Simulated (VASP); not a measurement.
A run of VASP 6.6.1 is set up as follows.

POSCAR

```
Na2S
1.0
    3.3394774329      3.3394774329      0.0000000000
   -3.3394774329      3.3394774329      0.0000000000
    0.0000000000      3.3394774329      3.3394774329
Na S
2 1
Direct
    0.2500000000      0.7500000000      0.5000000000
    0.7500000000      0.2500000000      0.5000000000
    0.0000000000      0.0000000000      0.0000000000
```

Contents of INCAR.step1:

```
ALGO = Normal
EDIFF = 1E-5
ENCUT = 1250
GGA = PE
GGA_COMPAT = False
ISMEAR = 0
LASPH = True
LCHARG = False
LREAL = False
LWAVE = True
NBANDS = 19
NELM = 120
PREC = Accurate
SIGMA = 0.01
```

The input INCAR.step2:

```
ALGO = Normal
EDIFF = 1E-6
ENCUT = 1250
GGA_COMPAT = False
ISIF = 2
ISMEAR = 0
ISTART = 1
LASPH = True
LCHARG = False
LMIXTAU = True
LREAL = False
LWAVE = False
METAGGA = R2SCAN
NBANDS = 19
NELM = 120
PREC = Accurate
SIGMA = 0.01
```

Contents of KPOINTS:

```
k-points
0
Gamma
  6 6 6
```

Potentials or basis: VASP PAW PBE potentials, release 64 (Na_sv, S).

Launch:

```console
$ cat potpaw_PBE.64/Na_sv/POTCAR potpaw_PBE.64/S/POTCAR > POTCAR
$ cp INCAR.step1 INCAR
$ mpirun -np 1 vasp_std > vasp.out
$ cp INCAR.step2 INCAR
$ mpirun -np 1 vasp_std > vasp.out
```

(1) Estimate the band gap on the k mesh.

(2) Predict the pressure.

Results:

(1) 2.83 eV.

(2) -2.0 GPa.

Caveat: the PAW data sets were made with another functional, which shifts forces and pressure a little.

The r2SCAN single point behind this (3 atoms in its input) needed 8.7 min on one MPI rank of AMD EPYC 7R43 (Zen 3). The host was shared with other jobs.
